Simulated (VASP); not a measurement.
# BeTe (F-43m) in VASP: further runs

Aim: see how the results for BeTe move with the level of theory and the settings. Levels: r2SCAN, PBE. Tasks: single point.

Everything below comes from runs of VASP 6.6.1. Logs are shortened: lines on timing, memory, paths and dates and some standing lists are left out, and cuts for length are marked.

## Step 1: The cell of the first run

The structure is cubic, space group F-43m (No. 216). The conventional cell has a = 5.657 Å, b = 5.657 Å, c = 5.657 Å, α = 90.00°, β = 90.00°, γ = 90.00°. Within 3.2 Å of Be (site symmetry -43m) lie 4 Te at 2.45 Å. Te (site symmetry -43m) has 4 Be at 2.45 Å within 3.2 Å.

## Step 2: Single point, r2SCAN

The input, POSCAR:

```
BeTe
1.0
    0.0000000000      2.8286228760      2.8286228760
    2.8286228760      0.0000000000      2.8286228760
    2.8286228760      2.8286228760      0.0000000000
Be Te
1 1
Direct
    0.0000000000      0.0000000000      0.0000000000
    0.2500000000      0.2500000000      0.2500000000
```

The input, INCAR.step1:

```
PREC = Accurate
ENCUT = 660
ISMEAR = 0
SIGMA = 0.01
LREAL = F
LASPH = T
NELM = 120
NBANDS = 11
GGA = PE
ALGO = Normal
EDIFF = 1E-5
LWAVE = T
LCHARG = F
GGA_COMPAT = F
```

The input, INCAR.step2:

```
PREC = Accurate
ENCUT = 660
EDIFF = 1E-6
ISMEAR = 0
SIGMA = 0.01
LREAL = F
LASPH = T
NELM = 120
ALGO = Normal
ISIF = 2
LWAVE = F
LCHARG = F
METAGGA = R2SCAN
LMIXTAU = T
NBANDS = 11
ISTART = 1
GGA_COMPAT = F
```

The input, KPOINTS:

```
regular mesh
0
Gamma
  4 4 4
```

Potentials or basis: VASP PAW PBE potentials, release 64 (Be, Te).

The run is started by

```console
> cat potpaw_PBE.64/Be/POTCAR potpaw_PBE.64/Te/POTCAR > POTCAR
> cp INCAR.step1 INCAR
> mpirun -np 1 vasp_std > vasp.out
> cp INCAR.step2 INCAR
> mpirun -np 1 vasp_std > vasp.out
```

OUTCAR:

```text
PREC = Accurate
   ENCUT = 660
   EDIFF = 1E-6
   ISMEAR = 0
   LREAL = F
   LASPH = T
   NELM = 120
   ISIF = 2
   METAGGA = R2SCAN
   ISTART = 1

 ion  position               nearest neighbor table
   1  0.000  0.000  0.000-   2 2.45   2 2.45   2 2.45   2 2.45
   2  0.250  0.250  0.250-   1 2.45   1 2.45   1 2.45   1 2.45

  LATTYP: Found a face centered cubic cell.
 ALAT       =     5.6572457520

  Lattice vectors:

 A1 = (   0.0000000000,   2.8286228760,   2.8286228760)
 A2 = (   2.8286228760,   0.0000000000,   2.8286228760)
 A3 = (   2.8286228760,   2.8286228760,   0.0000000000)

Analysis of symmetry for initial positions (statically):
=====================================================================
 Subroutine PRICEL returns:
 Original cell was already a primitive cell.

 Routine SETGRP: Setting up the symmetry group for a
 face centered cubic supercell.

 Subroutine GETGRP returns: Found 24 space group operations
 (whereof 24 operations were pure point group operations)
 out of a pool of 48 trial point group operations.

The static configuration has the point symmetry T_d .

Analysis of symmetry for dynamics (positions and initial velocities):
=====================================================================
 Subroutine PRICEL returns:
 Original cell was already a primitive cell.

 Routine SETGRP: Setting up the symmetry group for a
 face centered cubic supercell.

 Subroutine GETGRP returns: Found 24 space group operations
 (whereof 24 operations were pure point group operations)
 out of a pool of 48 trial point group operations.

The dynamic configuration has the point symmetry T_d .

 Subroutine INISYM returns: Found 24 space group operations
 (whereof 24 operations are pure point group operations),
 and found     1 'primitive' translations

----------------------------------------------------------------------------------------

                                     Primitive cell

  volume of cell :      45.2642

  direct lattice vectors                    reciprocal lattice vectors
     0.000000000  2.828622876  2.828622876    -0.176764462  0.176764462  0.176764462
     2.828622876  0.000000000  2.828622876     0.176764462 -0.176764462  0.176764462
     2.828622876  2.828622876  0.000000000     0.176764462  0.176764462 -0.176764462

  length of vectors
     4.000276834  4.000276834  4.000276834     0.306165029  0.306165029  0.306165029

  position of ions in fractional coordinates (direct lattice)
     0.000000000  0.000000000  0.000000000
     0.250000000  0.250000000  0.250000000

  ion indices of the primitive-cell ions
   primitive index   ion index
                 1           1
                 2           2

----------------------------------------------------------------------------------------

 KPOINTS: regular mesh

Automatic generation of k-mesh.
 Grid dimensions read from file:
 generate k-points for:    4    4    4

 Generating k-lattice:

  Cartesian coordinates                     Fractional coordinates (reciprocal lattice)
    -0.044191115  0.044191115  0.044191115     0.250000000  0.000000000  0.000000000
     0.044191115 -0.044191115  0.044191115     0.000000000  0.250000000  0.000000000
     0.044191115  0.044191115 -0.044191115     0.000000000  0.000000000  0.250000000

  Length of vectors
     0.076541257  0.076541257  0.076541257

  Shift w.r.t. Gamma in fractional coordinates (k-lattice)
     0.000000000  0.000000000  0.000000000

 Subroutine IBZKPT returns following result:
 ===========================================

 Found      8 irreducible k-points:

 Following reciprocal coordinates:
            Coordinates               Weight
  0.000000  0.000000  0.000000      1.000000
  0.250000  0.000000  0.000000      8.000000
  0.500000  0.000000  0.000000      4.000000
  0.250000  0.250000  0.000000      6.000000
  0.500000  0.250000  0.000000     24.000000
 -0.250000  0.250000  0.000000     12.000000
  0.500000  0.500000  0.000000      3.000000
 -0.250000  0.500000  0.250000      6.000000
   k-points           NKPTS =      8   k-points in BZ     NKDIM =      8   number of bands    NBANDS=     11
   number of dos      NEDOS =    301   number of ions     NIONS =      2
   total plane-waves  NPLWV =  46656
   dimension x,y,z NGX =    36 NGY =   36 NGZ =   36
   dimension x,y,z NGXF=    72 NGYF=   72 NGZF=   72
   ions per type =               1   1
   NGX,Y,Z   is equivalent  to a cutoff of  14.96, 14.96, 14.96 a.u.
   NGXF,Y,Z  is equivalent  to a cutoff of  29.92, 29.92, 29.92 a.u.
 SYSTEM =  unknown system
   PREC   = accura    normal or accurate (medium, high low for compatibility)
   ISTART =      1    job   : 0-new  1-cont  2-samecut
   ICHARG =      0    charge: 1-file 2-atom 10-const
   ISPIN  =      1    spin polarized calculation?
   LNONCOLLINEAR =      F non collinear calculations
   LSORBIT =      F    spin-orbit coupling
   LASPH  =      T    aspherical Exc in radial PAW
   ENCUT  =  660.0 eV  48.51 Ry    6.96 a.u.   8.38  8.38  8.38*2*pi/ulx,y,z
   NELM   =    120;   NELMIN=  2; NELMDL=  0     # of ELM steps
   EDIFF  = 0.1E-05   stopping-criterion for ELM
   LREAL  =      F    real-space projection
   EDIFFG = 0.1E-04   stopping-criterion for IOM
   NSW    =      0    number of steps for IOM
   IBRION =     -1    ionic relax: 0-MD 1-quasi-New 2-CG
   NFREE  =      0    steps in history (QN), initial steepest desc. (CG)
   ISIF   =      2    stress and relaxation
   ISYM   =      2    0-nonsym 1-usesym 2-fastsym
   POTIM  = 0.5000    time-step for ionic-motion
   TEBEG  =    0.0;   TEEND  =   0.0 temperature during run
   PSTRESS=    0.0 pullay stress
   NELECT =       8.0000    total number of electrons
   NUPDOWN=      -1.0000    fix difference up-down
   EMIN   =  10.00;   EMAX   =-10.00  energy-range for DOS
   EFERMI =   0.00;   METHOD = LEGACY
   ISMEAR =     0;   SIGMA  =   0.01  broadening in eV -4-tet -1-fermi 0-gaus
   EFERMI_NEDOS =   21; number of points for ismear=-14 and -15
   IALGO  =     38    algorithm
   IMIX   =      4    mixing-type and parameters
     AMIX     =   0.40;   BMIX     =  1.00
     AMIX_MAG =   1.60;   BMIX_MAG =  1.00
  volume/ion in A,a.u.               =      22.63       152.73
  Fermi-wavevector in a.u.,A,eV,Ry     =   0.918727  1.736142 11.484122  0.844059
  Thomas-Fermi vector in A             =   2.043841
   LORBIT       =      0    0 simple, 1 ext, 2 COOP (PROOUT), +10 PAW based schemes
   METAGGA = R2SCAN    functional components
   LHFCALC =     F    Hartree Fock is set to
   AEXX    =    0.0000 exact exchange contribution
   IVDW    =     0    specifies the selected vdW correction
   LEPSILON=     F    determine dielectric tensor
   LRPA    =     F    only Hartree local field effects (RPA)
 non-spin polarized calculation
 Gauss-broadening in eV      SIGMA  =   0.01
  energy-cutoff  :      660.00
  volume of cell :       45.26
 maximum number of plane-waves:      1807
 NGX is ok and might be reduce to    36
   NGX = 17   NGY = 17   NGZ = 17

 number of electron       8.0000000 magnetization

 Free energy of the ion-electron system (eV)
  ---------------------------------------------------
  ext. energy  EPLUGINS =         0.00000000
  ---------------------------------------------------
  free energy    TOTEN  =       -30.61305541 eV

  energy without entropy =      -30.61305541  energy(sigma->0) =      -30.61305541

 E-fermi :   4.8676     XC(G=0):  -9.4096

 val. band max:        4.8045658075   @ k =   0.0000   0.0000   0.0000
 cond. band min:       7.1645700219   @ k =   0.5000   0.5000   0.0000
 fundamental gap:      2.3600042144
 Fermi energy:         4.8676162233

 k-point     1 :       0.0000    0.0000    0.0000
  band No.  band energies     occupation
      1      -7.8850      2.00000
      2       4.8046      2.00000
      3       4.8046      2.00000
      4       4.8046      2.00000
      5       8.8289      0.00000
      6       8.8289      0.00000
      7       8.8289      0.00000
      8       9.2121      0.00000
      9      13.8019      0.00000
     10      15.5172      0.00000
     11      15.5172      0.00000

 k-point     2 :       0.2500    0.0000    0.0000
  band No.  band energies     occupation
      1      -7.3039      2.00000
      2       1.4345      2.00000
      3       4.1263      2.00000
      4       4.1263      2.00000
      5       8.5736      0.00000
      6       9.7252      0.00000
      7       9.7252      0.00000
      8      12.4441      0.00000
      9      14.3686      0.00000
     10      14.3686      0.00000
     11      14.5696      0.00000

 k-point     3 :       0.5000    0.0000    0.0000
  band No.  band energies     occupation
      1      -6.4757      2.00000
      2      -0.8731      2.00000
      3       3.6553      2.00000
      4       3.6553      2.00000
      5       8.3166      0.00000
      6       9.8214      0.00000
      7       9.8214      0.00000
      8      13.2636      0.00000
      9      16.4958      0.00000
     10      17.0247      0.00000
     11      17.0247      0.00000

 k-point     4 :       0.2500    0.2500    0.0000
  band No.  band energies     occupation
      1      -7.1050      2.00000
      2       1.8617      2.00000
      3       3.1034      2.00000
      4       3.1034      2.00000
      5       7.7925      0.00000
      6       9.6407      0.00000
      7      11.7760      0.00000
      8      11.7760      0.00000
      9      14.1267      0.00000
     10      16.3575      0.00000
     11      16.5460      0.00000

 k-point     5 :       0.5000    0.2500    0.0000
  band No.  band energies     occupation
      1      -6.2517      2.00000
      2      -0.1673      2.00000
      3       1.7674      2.00000
      4       2.7526      2.00000
      5       8.1606      0.00000
      6      10.8172      0.00000
      7      11.8605      0.00000
      8      12.1855      0.00000
      9      15.9007      0.00000
     10      17.2577      0.00000
     11      18.0419      0.00000

 k-point     6 :      -0.2500    0.2500    0.0000
  band No.  band energies     occupation
      1      -6.5510      2.00000
      2       0.3517      2.00000
      3       1.5823      2.00000
      4       3.5830      2.00000
      5       8.9932      0.00000
      6      10.8183      0.00000
      7      11.5091      0.00000
      8      11.9670      0.00000
      9      13.7094      0.00000
     10      15.3599      0.00000
     11      18.0284      0.00000

 k-point     7 :       0.5000    0.5000    0.0000
  band No.  band energies     occupation
      1      -5.9533      2.00000
      2      -0.4646      2.00000
      3       2.1088      2.00000
      4       2.1088      2.00000
      5       7.1646      0.00000
      6       7.8058      0.00000
      7      15.2831      0.00000
      8      15.2831      0.00000
      9      17.2263      0.00000
     10      18.6683      0.00000
     11      18.9485      0.00000

 k-point     8 :      -0.2500    0.5000    0.2500
  band No.  band energies     occupation
      1      -5.9194      2.00000
      2       0.0677      2.00000
      3       1.0513      2.00000
      4       1.5627      2.00000
      5      10.4621      0.00000
      6      10.8709      0.00000
      7      10.9907      0.00000
      8      11.4024      0.00000
      9      16.4054      0.00000
     10      17.3538      0.00000
     11      18.4020      0.00000

------------------------ aborting loop because EDIFF is reached ----------------------------------------

  FORCE on cell =-STRESS in cart. coord.  units (eV):
  Direction    XX          YY          ZZ          XY          YZ          ZX
  --------------------------------------------------------------------------------------
  -------------------------------------------------------------------------------------
  Total        0.1711365      0.1711365      0.1711365      0.0000000      0.0000000      0.0000000
  in kB        6.0575648      6.0575648      6.0575648      0.0000000      0.0000000      0.0000000
  external PRESSURE =       6.0575648 kB  Pullay stress =       0.0000000 kB

 VOLUME and BASIS-vectors are now :
 -----------------------------------------------------------------------------
  energy-cutoff  :      660.00
  volume of cell :       45.26
      direct lattice vectors                 reciprocal lattice vectors
     0.000000000  2.828622876  2.828622876    -0.176764462  0.176764462  0.176764462
     2.828622876  0.000000000  2.828622876     0.176764462 -0.176764462  0.176764462
     2.828622876  2.828622876  0.000000000     0.176764462  0.176764462 -0.176764462

 POSITION                                       TOTAL-FORCE (eV/Angst)
 -----------------------------------------------------------------------------------
      0.00000      0.00000      0.00000        -0.000000      0.000000     -0.000000
      1.41431      1.41431      1.41431         0.000000     -0.000000      0.000000
 -----------------------------------------------------------------------------------
    total drift:                                0.000000      0.000000      0.000000

  FREE ENERGIE OF THE ION-ELECTRON SYSTEM (eV)
  ---------------------------------------------------
  free  energy   TOTEN  =       -30.6130554088 eV

  energy  without entropy=      -30.6130554088  energy(sigma->0) =      -30.61305541
```

Run time: 77 s. Hardware: 1 thread of Intel Xeon 8259CL, shared host; peak memory 0.22 GiB.

What came out:

```yaml
Free_energy: -30.6131 eV
Pressure: 0.6 GPa
Band_gap_on_the_k_mesh: 2.36 eV, indirect (least direct gap 4.02 eV)
```

Levels at points of the mesh, in eV from the valence-band top:
| k point | band 1 | band 2 | band 3 | band 4 | band 5 | band 6 | band 7 | band 8 |
| --- | --- | --- | --- | --- | --- | --- | --- | --- |
| (0.00, 0.00, 0.00) | -12.69 | 0.00 | 0.00 | 0.00 | 4.02 | 4.02 | 4.02 | 4.41 |
| (0.50, 0.00, 0.00) | -11.28 | -5.68 | -1.15 | -1.15 | 3.51 | 5.02 | 5.02 | 8.46 |
| (0.50, 0.50, 0.00) | -10.76 | -5.27 | -2.70 | -2.70 | 2.36 | 3.00 | 10.48 | 10.48 |

Caveat: the k points lie up to 0.48 Å⁻¹ apart; the PAW data sets were made with another functional, which shifts forces and pressure a little; spin-orbit coupling is left out, which moves the levels of the heavy elements. A k mesh can miss the band edges.

[end of part 1 of 2]
